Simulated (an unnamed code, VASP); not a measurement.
One calculation of CaO, two programs

The input INCAR:

```
PREC = Accurate
ENCUT = 600
EDIFF = 1E-6
ISMEAR = 0
SIGMA = 0.01
LREAL = F
LASPH = T
NELM = 120
ALGO = Normal
ISIF = 2
LWAVE = F
LCHARG = F
GGA = RP
NBANDS = 15
GGA_COMPAT = F
```

KPOINTS

```
Automatic mesh
0
Gamma
  6 6 6
```

POSCAR

```
CaO
1.0
    0.0000000000      2.4065000000      2.4065000000
    2.4065000000      0.0000000000      2.4065000000
    2.4065000000      2.4065000000      0.0000000000
Ca O
1 1
Direct
    0.0000000000      0.0000000000      0.0000000000
    0.5000000000      0.5000000000      0.5000000000
```

Input for the unnamed code:

```yaml
crystal:
  lattice:
    - [0.0, 2.4065, 2.4065]
    - [2.4065, 0.0, 2.4065]
    - [2.4065, 2.4065, 0.0]
  atoms:
    - { symbol: Ca, position: [0.0, 0.0, 0.0] }
    - { symbol: O, position: [0.5, 0.5, 0.5] }
basis:
  ecutwfc: 510.0
kpoints:
  mp_grid:
    grid: [6, 6, 6]
    shift: [0.0, 0.0, 0.0]
hamiltonian:
  xc: rpbe
  pseudopotentials:
    kind: paw
scf:
  max_iter: 100
  convergence:
    dr2_threshold: 1.0e-08
  occupations:
    method: fixed
output:
  eigenvalues: true
```

Alike in both runs: task single point; functional RPBE; k mesh 6 × 6 × 6; no spin polarisation.

|  | VASP | unnamed code |
| --- | --- | --- |
| version | VASP 6.6.1 | unnamed code |
| potentials or method | VASP PAW PBE potentials, release 64 (Ca_sv, O), cutoff 600 eV | plane waves, PAW |
| occupations | gaussian, width 0.01 eV | fixed |
| valence electrons in the cell | 16 | 16 |

|  | VASP | unnamed code | unnamed code less VASP |
| --- | --- | --- | --- |
| gap on the k mesh at the Fermi level (eV) | 3.75 | 3.76 | +0.018 |

VASP's potentials were made for PBE, not for RPBE.
